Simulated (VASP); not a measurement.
GaSb: elastic constants with PBE

The system is GaSb.

```
Sb Ga
1.0
     0.00000    3.05900    3.05900
     3.05900    0.00000    3.05900
     3.05900    3.05900    0.00000
Sb Ga
1 1
Direct
  0.75000 0.75000 0.75000
  0.00000 0.00000 0.00000
```

| Quantity | Value |
| --- | --- |
| Program | VASP 6.6.1 |
| Task | elastic constants |
| Functional | PBE |
| Potentials or basis | VASP PAW PBE potentials, release 64 (Sb, Ga_d) |
| Cutoff | 600 eV |
| k mesh | 6 × 6 × 6 |
| Occupations | fermi-dirac, width 0.05 eV |
| Spin | no spin polarisation |
| Dipole correction | no |
| Ions in elastic constants | relaxed |
| Further INCAR settings | ALGO = Normal; EDIFF = 1e-08; NBANDS = 16; IBRION = 6; POTIM = 0.015; NSW = 1; ISIF = 3 |

* Elastic constants C11, C12, C44: 80, 39, 35 GPa
* Voigt bulk modulus: 53 GPa
* Highest phonon frequency at Γ, LO-TO splitting left out: 218 cm⁻¹

Phonon frequencies in cm⁻¹ (negative: imaginary):
| q point | frequencies |
| --- | --- |
| (0.000, 0.000, 0.000) | 0 0 0 218 218 218 |

Elastic tensor in Voigt notation (GPa, in the Cartesian axes of the cell as first typed):
```
80 39 39  0  0  0
39 80 39  0  0  0
39 39 80  0  0  0
 0  0  0 35  0  0
 0  0  0  0 35  0
 0  0  0  0  0 35
```

Clamped-ion elastic tensor (GPa):
```
80 39 39  0  0  0
39 80 39  0  0  0
39 39 80  0  0  0
 0  0  0 57  0  0
 0  0  0  0 57  0
 0  0  0  0  0 57
```

It took 6.5 min on 1 thread of Intel(R) Xeon(R) Platinum 8488C (Sapphire Rapids) (shared host), peak memory 0.3 GiB.

On the elastic constants: the cell is under a pressure of 2.5 GPa, the mean of the first three numbers on the first "in kB" line of OUTCAR. By the convention of its IBRION = 6 tables, VASP leaves the pressure out of the nine constants of the upper-left block (C11, C12, …, C33). The slopes of stress against strain, which give the moduli and decide stability, include it. So 2.5 GPa was added to those nine, and the others, such as C44, are unchanged. That makes C11 80 GPa in place of 78, and the Voigt bulk modulus 53 GPa in place of 51.

Caveat: the cell is under stress, which shifts elastic constants.
